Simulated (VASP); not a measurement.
Rh: single point with PBEsol

Crystal: Rh.

```
Rh
1.0
     2.75580    0.00000    0.00000
    -1.37790    2.38659    0.00000
     0.00000    0.00000    9.19300
Rh
4
Direct
  0.00000 0.00000 0.00000
  0.33333 0.66667 0.25000
  0.00000 0.00000 0.50000
  0.66667 0.33333 0.75000
```

This isn't the form of Rh at room conditions, which is fcc.

| Quantity | Value |
| --- | --- |
| Program | VASP 6.6.1 |
| Task | single point |
| Functional | PBEsol |
| Potentials or basis | VASP PAW PBE potentials, release 64 (Rh_pv) |
| Cutoff | 520 eV |
| k mesh | 18 × 18 × 6 |
| Occupations | gaussian, width 0.15 eV |
| Spin | no spin polarisation |

| Property | Result |
| --- | --- |
| Pressure | -24.4 GPa |
| Band gap on the k mesh | zero (bands 30 and 31 overlap by 1.73 eV) |

Stress tensor (GPa, compression positive):
```
-22.56   0.00   0.00
  0.00 -22.56   0.00
  0.00   0.00 -27.94
```

Levels at points of the mesh, in eV from the Fermi level:
```
           k point  band 28  band 29  band 30  band 31  band 32  band 33
(0.00, 0.00, 0.00)    -1.17    -1.17    -0.66    -0.66    -0.30    -0.30
(0.50, 0.00, 0.00)     0.55     0.63     0.72     0.72     0.76     1.28
(0.00, 0.00, 0.50)    -1.12    -0.93    -0.93    -0.93    -0.93     0.07
(0.50, 0.00, 0.50)    -0.10     0.58     0.58     0.74     0.74     2.64
```

Wall time 2.4 min on 1 thread of Intel(R) Xeon(R) 6975P-C (Granite Rapids), with other jobs on the host, peak memory 0.34 GiB.

Caveat: the stress differs along the axes, from -28 to -23 GPa; the PAW data sets were made with another functional, which shifts forces and pressure a little.
